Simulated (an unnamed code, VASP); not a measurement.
**One calculation of InSe, two programs**

```
Se In
1.0
     4.02661    0.00000    0.00000
    -2.01331    3.48715    0.00000
     0.00000    0.00000   28.27071
Se In
4 4
Direct
  0.00000 0.00000 0.15918
  0.00000 0.00000 0.34967
  0.11111 0.44444 0.46675
  0.11111 0.44444 0.65724
  0.66667 0.33333 0.20500
  0.66667 0.33333 0.30385
  0.77778 0.77778 0.51257
  0.77778 0.77778 0.61142
```

Alike in both runs: task single point; functional PBE; dispersion D3(BJ); k mesh 9 × 9 × 1; occupations gaussian, width 0.05 eV; no spin polarisation.

```csv
,VASP,unnamed code
version,VASP 6.6.1,unnamed code
potentials or method,"VASP PAW PBE potentials, release 64 (Se, In_d)","scalar-relativistic, plane waves, PAW"
plane-wave cutoff (eV),520,420
valence electrons in the cell,76,116
```

|  | VASP | unnamed code | unnamed code less VASP |
| --- | --- | --- | --- |
| gap on the k mesh at the Fermi level (eV) | 1.13 | 1.14 | +0.010 |
| least direct gap on the mesh (eV) | 1.18 | 1.19 | +0.009 |
| rms of the force components (eV/Å) | 0.017 | 0.017 | -0.0007 |

VASP's potentials hold 76 valence electrons a cell and the unnamed code's 116, so a difference there can come from the potentials and not from the codes.

Run times:

|  | VASP | unnamed code |
| --- | --- | --- |
| wall time | not given | 131 s |
| run on | 1 core | 1 thread |
| processor | Intel Xeon Platinum 8559C (Emerald Rapids) | Arm Neoverse V2 |
| launch command | `mpirun -np 1 vasp_std > vasp.out` | `dft run input.yaml --threads 1 --pin off --max-ram 3072MiB --backend cpu --events-out ev --progress --plain --runs-dir out` |

Each time is that of a single run on a host shared with other jobs, which can slow it. A time includes anything else that the run computed. The unnamed code was a development build. These times show the scale of the cost.
